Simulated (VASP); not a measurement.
# MgO: single point with PBEsol

MgO:

```xyz
2
Lattice="0.0000 2.0863 2.1214 2.0863 0.0000 2.1214 2.0863 2.0863 0.0000" Properties=species:S:1:pos:R:3 pbc="T T T"
Mg    0.0000    0.0000    0.0000
O     2.0863    2.0863    2.1214
```

This cell differs from its parent crystal: strained cell.

```
Program             : VASP 6.6.1
Task                : single point
Functional          : PBEsol
Potentials or basis : VASP PAW PBE potentials, release 64 (Mg, O)
Cutoff              : 600 eV
k mesh              : 8 × 8 × 8
Occupations         : gaussian, width 0.02 eV
Spin                : no spin polarisation
```

The pressure is 1.5 GPa and the band gap on the k mesh is 4.72 eV.

Stress tensor (GPa, compression positive):
```
 2.68  0.00  0.00
 0.00  2.68  0.00
 0.00  0.00 -0.88
```

Levels at points of the mesh, in eV from the valence-band top:
| k point | band 2 | band 3 | band 4 | band 5 | band 6 | band 7 |
| --- | --- | --- | --- | --- | --- | --- |
| (0.00, 0.00, 0.00) | -0.03 | -0.03 | 0.00 | 4.72 | 15.56 | 15.74 |
| (0.50, 0.00, 0.00) | -4.75 | -0.72 | -0.68 | 7.79 | 12.61 | 16.09 |
| (0.50, 0.50, 0.00) | -4.26 | -1.36 | -1.36 | 9.03 | 10.00 | 12.93 |
| (0.50, 0.00, 0.50) | -4.20 | -1.48 | -1.38 | 8.86 | 9.97 | 13.14 |

Run time: 9.4 s on 1 thread of Intel Xeon 8481C, on a shared host, peak memory 0.15 GiB.

Caveat: the cell differs from its parent crystal (strained cell); the PAW data sets were made with another functional, which shifts forces and pressure a little.
